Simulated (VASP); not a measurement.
Input of a VASP 6.6.1 run:

INCAR

```
PREC = Accurate
ENCUT = 700
EDIFF = 1E-6
ISMEAR = 0
SIGMA = 0.05
LREAL = F
LASPH = T
NELM = 120
ALGO = Normal
ISIF = 2
LWAVE = F
LCHARG = F
GGA = CA
NBANDS = 22
GGA_COMPAT = F
```

KPOINTS

```
regular mesh
0
Gamma
  12 12 6
```

The input POSCAR:

```
NiO2
1.0
    2.7627792314      0.0000000000      0.0000000000
   -1.3813896157      2.3926369995      0.0000000000
    0.0000000000      0.0000000000      4.2061363981
Ni O
1 2
Direct
    0.0000000000      0.0000000000      0.5000000000
    0.6666666667      0.3333333333      0.6829609091
    0.3333333333      0.6666666667      0.3170390909
```

Potentials or basis: VASP PAW LDA potentials, release 64 (Ni_sv_GW, O).

Launch:

```console
$ cat potpaw_LDA.64/Ni_sv_GW/POTCAR potpaw_LDA.64/O/POTCAR > POTCAR
$ mpirun -np 1 vasp_std > vasp.out
```

**Question.** Predict the largest force.

**Answer.** 3.552 eV/Å.

**Question.** What does it give for the band gap on the k mesh?

**Answer.** 0.73 eV (least direct gap 1.33 eV).

**Question.** Predict the pressure.

**Answer.** 31.2 GPa.

Forces on the atoms (eV/Å):
```
Ni   0.000  0.000  0.000
O    0.000  0.000  3.552
O    0.000  0.000 -3.552
```

Caveat: the cell stands under pressure; the run has no spin polarisation; forces of over 1 eV/Å act on the atoms, so gaps and moduli don't describe the material at rest. Spin polarisation is off, so any magnetic state and its effect on volume and gap are missing.

The LDA single point behind this (3 atoms in its input) took 33 s of wall time on one MPI rank of Intel Xeon 6975P-C (Granite Rapids). The host was shared with other jobs.
